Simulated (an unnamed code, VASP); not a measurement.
**Two plane-wave programs on Zn9O8**

```
Zn O
1.0
    -3.21900   -5.57547    0.00000
     4.82850   -2.78774    0.00000
     0.00000    0.00000    5.14890
Zn O
9 8
Direct
  0.48447 0.34801 0.00301
  0.48361 0.65622 0.51285
  0.25775 0.85755 0.99002
  0.25467 0.14744 0.47773
  0.99155 0.30457 0.93078
  0.03672 0.59423 0.35902
  0.71732 0.88448 0.08855
  0.75621 0.21165 0.51009
  0.82824 0.63267 0.70647
  0.49131 0.33723 0.37575
  0.50698 0.67854 0.89774
  0.25910 0.81910 0.37199
  0.25670 0.17259 0.84880
  0.01214 0.25301 0.29890
  0.98364 0.71950 0.00853
  0.72069 0.86924 0.45082
  0.71810 0.16491 0.88995
```

Alike in both runs: functional LDA; k mesh 2 × 2 × 2; occupations gaussian, width 0.05 eV; no spin polarisation.

The unnamed code relaxed the structure, and its values are those at the end. VASP's run is a single point on that final structure, the one shown.

|  | VASP | unnamed code |
| --- | --- | --- |
| version | VASP 6.6.1 | unnamed code |
| potentials or method | VASP PAW LDA potentials, release 64 (Zn, O), cutoff 520 eV | scalar-relativistic, plane waves, PAW |
| valence electrons in the cell | 156 | 156 |

The unnamed code gave:

```
gap on the k mesh at the Fermi level (eV) : 0.64
rms of the force components (eV/Å)        : 0.010
```

Question: What did VASP give for the same quantities?

Answer: gap on the k mesh at the Fermi level (eV): 0.65; rms of the force components (eV/Å): 0.024.

LDA's correlation is that of Perdew and Zunger in VASP and of Perdew and Wang (1992) in the unnamed code.

The k mesh is coarse, so the values compare programs but aren't converged.

Run times:

- unnamed code: 87 s of wall time on 2 threads of an Arm Neoverse V1, started by `dft run input.yaml --threads 2 --pin off --max-ram 5120MiB --backend cpu --events-out ev --progress --plain --runs-dir out`.

Each time is that of a single run on a shared host, so it is rough. The unnamed code's time covers its whole relaxation, of 14 steps. The unnamed code was a development build. These times show the scale of the cost.
